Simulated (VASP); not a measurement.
Here is a VASP 6.6.1 calculation.

INCAR

```
ALGO     = Normal         # electronic algorithm
EDIFF    = 1E-6           # SCF threshold, eV
EDIFFG   = -0.003         # ionic threshold
ENCUT    = 600            # plane-wave cutoff, eV
GGA      = PS             # functional
IBRION   = 2              # ionic algorithm
ISIF     = 3              # what is computed and relaxed
ISMEAR   = 0              # smearing method
LASPH    = T              # aspherical terms in the spheres
LCHARG   = F              # write CHGCAR
LREAL    = Auto         
LUSENCCL = F            
LWAVE    = F              # write WAVECAR
NELM     = 100            # most SCF steps
NSW      = 100            # ionic steps
PREC     = Accurate       # precision mode
SIGMA    = 0.01           # smearing width, eV
```

KPOINTS

```
k-points
0
Gamma
  2 2 2
```

File POSCAR:

```
In2O3
1.0
   -5.0585000000      5.0585000000      5.0585000000
    5.0585000000     -5.0585000000      5.0585000000
    5.0585000000      5.0585000000     -5.0585000000
In O
16 24
Direct
    0.5000000000      0.5000000000      0.5000000000
    0.5000000000      0.0000000000      0.0000000000
    0.0000000000      0.5000000000      0.0000000000
    0.0000000000      0.0000000000      0.5000000000
    0.2500000000      0.7163000000      0.4663000000
    0.7500000000      0.7837000000      0.0337000000
    0.4663000000      0.2500000000      0.7163000000
    0.0337000000      0.7500000000      0.7837000000
    0.7163000000      0.4663000000      0.2500000000
    0.7837000000      0.0337000000      0.7500000000
    0.7500000000      0.2837000000      0.5337000000
    0.2500000000      0.2163000000      0.9663000000
    0.5337000000      0.7500000000      0.2837000000
    0.9663000000      0.2500000000      0.2163000000
    0.2837000000      0.5337000000      0.7500000000
    0.2163000000      0.9663000000      0.2500000000
    0.5354000000      0.7708000000      0.5470000000
    0.7238000000      0.9884000000      0.9530000000
    0.9646000000      0.5116000000      0.2354000000
    0.7762000000      0.7292000000      0.2646000000
    0.5470000000      0.5354000000      0.7708000000
    0.9530000000      0.7238000000      0.9884000000
    0.2354000000      0.9646000000      0.5116000000
    0.2646000000      0.7762000000      0.7292000000
    0.7708000000      0.5470000000      0.5354000000
    0.9884000000      0.9530000000      0.7238000000
    0.5116000000      0.2354000000      0.9646000000
    0.7292000000      0.2646000000      0.7762000000
    0.4646000000      0.2292000000      0.4530000000
    0.2762000000      0.0116000000      0.0470000000
    0.0354000000      0.4884000000      0.7646000000
    0.2238000000      0.2708000000      0.7354000000
    0.4530000000      0.4646000000      0.2292000000
    0.0470000000      0.2762000000      0.0116000000
    0.7646000000      0.0354000000      0.4884000000
    0.7354000000      0.2238000000      0.2708000000
    0.2292000000      0.4530000000      0.4646000000
    0.0116000000      0.0470000000      0.2762000000
    0.4884000000      0.7646000000      0.0354000000
    0.2708000000      0.7354000000      0.2238000000
```

Potentials or basis: VASP PAW PBE potentials, release 64 (In_d, O).

The run is started by

```sh
$ cat potpaw_PBE.64/In_d/POTCAR potpaw_PBE.64/O/POTCAR > POTCAR
$ mpirun -np 1 vasp_std > vasp.out
```

Problem. Estimate the space group after relaxing (to 0.1 Å).

Solution. Ia-3 (No. 206).

Problem. What does it give for the relaxed cell?

Solution. a = 8.807 Å, b = 8.807 Å, c = 8.807 Å, α = 109.47°, β = 109.47°, γ = 109.47°.

Problem. Predict the relaxed volume.

Solution. 13.14 Å³/atom.

The path:
| step | energy change (eV) | largest force (eV/Å) | pressure (GPa) | volume (Å³) |
| --- | --- | --- | --- | --- |
| 1 | 0.0000 | 0.3390 | 2.16 | 517.76 |
| 2 | -0.0968 | 0.1646 | -1.89 | 530.93 |
| 3 | -0.1125 | 0.1903 | -0.82 | 527.32 |
| 4 | -0.1500 | 0.0764 | -0.03 | 525.39 |
| 5 | -0.1509 | 0.0754 | 0.07 | 525.05 |
| 6 | -0.1568 | 0.0478 | 0.07 | 525.28 |
| 7 | -0.1600 | 0.0299 | 0.05 | 525.57 |
| 8 | -0.1601 | 0.0322 | 0.04 | 525.64 |
| 9 | -0.1611 | 0.0245 | -0.08 | 525.99 |
| 10 | -0.1611 | 0.0285 | -0.11 | 526.06 |
| 11 | -0.1617 | 0.0176 | 0.08 | 525.54 |
| 12 | -0.1617 | 0.0172 | 0.08 | 525.53 |
| 13 | -0.1620 | 0.0026 | 0.01 | 525.79 |

Caveat: the k points lie up to 0.44 Å⁻¹ apart in the final cell; the PAW data sets were made with another functional, which shifts forces and pressure a little. Zero-point motion and thermal expansion aren't in these numbers.

Run time: the PBEsol cell relaxation behind this (40 atoms in its input) took 15 min of wall time on one NVIDIA H100 GPU, with one MPI rank of Intel Xeon Platinum 8481C (Sapphire Rapids). The host and GPU were shared with other jobs, which can slow a run.
